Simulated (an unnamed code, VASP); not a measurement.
**Two plane-wave programs on NbP**

The input INCAR:

```
  PREC = Accurate
  ENCUT = 520
  EDIFF = 1E-7
  ISMEAR = 0
  SIGMA = 0.15
  LREAL = F
  LASPH = T
  NELM = 80
  ALGO = Normal
  ISIF = 2
  LWAVE = F
  LCHARG = T
  GGA = PE
  LELF = T
  LVHAR = T
  NBANDS = 26
```

The input KPOINTS:

```
Automatic mesh
0
Gamma
  20 20 20
```

Contents of POSCAR:

```
NbP
1.0
   -1.7404643597      1.7404643597      5.4854229416
    1.7404643597     -1.7404643597      5.4854229416
    1.7404643597      1.7404643597     -5.4854229416
Nb P
2 2
Direct
    0.7500346828      0.7500346828      0.0000000000
    0.5000346828      0.0000346828      0.5000000000
    0.3325938922      0.3325938922      0.0000000000
    0.0825938922      0.5825938922      0.5000000000
```

Input for the unnamed code:

```yaml
crystal:
  lattice:
    - [-1.7404643597, 1.7404643597, 5.4854229416]
    - [1.7404643597, -1.7404643597, 5.4854229416]
    - [1.7404643597, 1.7404643597, -5.4854229416]
  atoms:
    - { symbol: Nb, position: [0.7500346828, 0.7500346828, 0.0] }
    - { symbol: Nb, position: [0.5000346828, 3.46828e-05, 0.5] }
    - { symbol: P, position: [0.3325938922, 0.3325938922, 0.0] }
    - { symbol: P, position: [0.0825938922, 0.5825938922, 0.5] }
basis:
  ecutwfc: 420
kpoints:
  mp_grid: { grid: [20, 20, 20] }
hamiltonian:
  xc: pbe
scf:
  occupations: { method: gaussian, width: 0.15 }
output:
  forces: true
  stress: true
  eigenvalues: true
```

Change from the starting cell: strain +0.040 along x and y, -0.040 along z, atoms carried along.

Alike in both runs: task single point; functional PBE; k mesh 20 × 20 × 20; occupations gaussian, width 0.15 eV; no spin polarisation.

|  | VASP | unnamed code |
| --- | --- | --- |
| version | VASP 6.6.1 | unnamed code |
| potentials or method | VASP PAW PBE potentials, release 64 (Nb_sv, P) | scalar-relativistic, plane waves, PAW |
| plane-wave cutoff (eV) | 520 | 420 |
| valence electrons in the cell | 36 | 36 |

```csv
,VASP,unnamed code,unnamed code less VASP
gap on the k mesh at the Fermi level (eV),none,none,-
pressure (GPa),-7.6,-7.3,+0.33
"traceless stress, the component that is largest in VASP (GPa)",10.64,10.63,-0.014
rms of the force components (eV/Å),0.193,0.196,+0.0031
```

Atom by atom the forces differ by 0.003 eV/Å (rms over components). A gap of «none» marks a metal or a gap that the smearing closes. With one functional, cell and mesh, what is left measures potentials, basis and numerics.

Time and hardware:

- unnamed code: 10 s of wall time on 2 threads of an AMD EPYC 9R45 (Zen 5), started by `dft run input.yaml --threads 2 --pin off --max-ram 5120MiB --backend cpu --events-out ev --progress --plain --runs-dir out`.

Each run was timed once on a host shared with other jobs, which can slow it. A time includes anything else that the run computed. The unnamed code was a development build.
